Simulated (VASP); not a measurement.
Set up this calculation in VASP 6.6.1, as the native input.

```yaml
Task: single point
Functional: PBE
Potentials_or_basis: VASP PAW PBE potentials, release 64 (Hf_pv, C)
Cutoff: 520 eV
k_mesh: 12 × 12 × 8
Occupations: gaussian, width 0.05 eV
Spin: no spin polarisation
Dipole_correction: no
Further_INCAR_settings: ALGO = Normal; EDIFF = 1e-07; NBANDS = 22
```

The structure of HfC lies in POSCAR:

```
HfC
1.0
    3.4286514419      0.0000000000      0.0000000000
   -1.7143257210      2.9692992494      0.0000000000
    0.0000000000      0.0000000000      5.4238824130
Hf C
2 2
Direct
    0.3333333333      0.6666666667      0.2500000000
    0.6666666667      0.3333333333      0.7500000000
    0.0000000000      0.0000000000      0.0000000000
    0.0000000000      0.0000000000      0.5000000000
```

One way to write it, as run:

INCAR

```
SYSTEM = HfC
PREC = Accurate
ENCUT = 520
EDIFF = 1E-7
ISMEAR = 0
SIGMA = 0.05
LREAL = .FALSE.
LASPH = .TRUE.
NELM = 100
ALGO = Normal
ISIF = 2
LWAVE = .FALSE.
LCHARG = .TRUE.
GGA = PE
LELF = .TRUE.
LVHAR = .TRUE.
NBANDS = 22
```

KPOINTS

```
regular mesh
0
G
  12 12 8
  0 0 0
```

Potentials or basis: VASP PAW PBE potentials, release 64 (Hf_pv, C).

Launch:

```console
$ cat potpaw_PBE.64/Hf_pv/POTCAR potpaw_PBE.64/C/POTCAR > POTCAR
$ mpirun -np 1 vasp_std > vasp.out
```

It gave:

The pressure is -19.0 GPa. The band gap on the k mesh is zero (bands 14 and 15 overlap by 1.20 eV).

Caveat: the cell stands under tension; spin-orbit coupling is left out, which moves the levels of the heavy elements.

It took 56 s on 1 thread of Intel(R) Xeon(R) 6975P-C (Granite Rapids), on a shared host, peak memory 0.24 GiB.
